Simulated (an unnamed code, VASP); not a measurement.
## Cs2AgBiBr6 in VASP and in the unnamed code

```
Cs Ag Bi Br
1.0
     0.00000    5.47950    5.47950
     5.47950    0.00000    5.47950
     5.47950    5.47950    0.00000
Cs Ag Bi Br
2 1 1 6
Cartesian
  2.7397 2.7397 2.7397
  8.2192 8.2192 8.2192
  5.4795 5.4795 5.4795
  0.0000 0.0000 0.0000
  5.4795 2.7970 5.4795
  8.1620 5.4795 5.4795
  5.4795 8.1620 5.4795
  2.7970 5.4795 5.4795
  5.4795 5.4795 2.7970
  5.4795 5.4795 8.1620
```

Alike in both runs: functional PBEsol; k mesh 4 × 4 × 4; occupations gaussian, width 0.02 eV; no spin polarisation.

The unnamed code relaxed the structure, and its values are those at the end. VASP's run is a single point on that final structure, the one shown.

```csv
,VASP,unnamed code
version,VASP 6.6.1,unnamed code
potentials or method,"VASP PAW PBE potentials, release 64 (Cs_sv, Ag, Bi_d, Br)","scalar-relativistic, plane waves, PAW"
plane-wave cutoff (eV),520,420
valence electrons in the cell,86,94
```

|  | VASP | unnamed code | unnamed code less VASP |
| --- | --- | --- | --- |
| gap on the k mesh at the Fermi level (eV) | 0.99 | 0.99 | -0.003 |
| least direct gap on the mesh (eV) | 2.34 | 2.34 | -0.003 |
| pressure (GPa) | 2.0 | 2.0 | -0.02 |

VASP's potentials were made for PBE, not for PBEsol. VASP's potentials hold 86 valence electrons a cell and the unnamed code's 94, so a difference there can come from the potentials and not from the codes. The unnamed code's warnings: stress scf threshold loose.

Spin-orbit coupling is off throughout.

Run times:

|  | VASP | unnamed code |
| --- | --- | --- |
| wall time | not given | 16 s |
| run on | 1 core | 2 threads |
| processor | virtual AMD Turin | Arm Neoverse V2 |
| launch command | `mpirun -np 1 vasp_std > vasp.out` | `dft run input.yaml --threads 2 --pin off --max-ram 5120MiB --backend cpu --events-out ev --progress --plain --runs-dir out` |

Each time is that of a single run on a shared host, so it is rough. The unnamed code's time covers its whole relaxation, of 3 steps. The unnamed code was a development build.
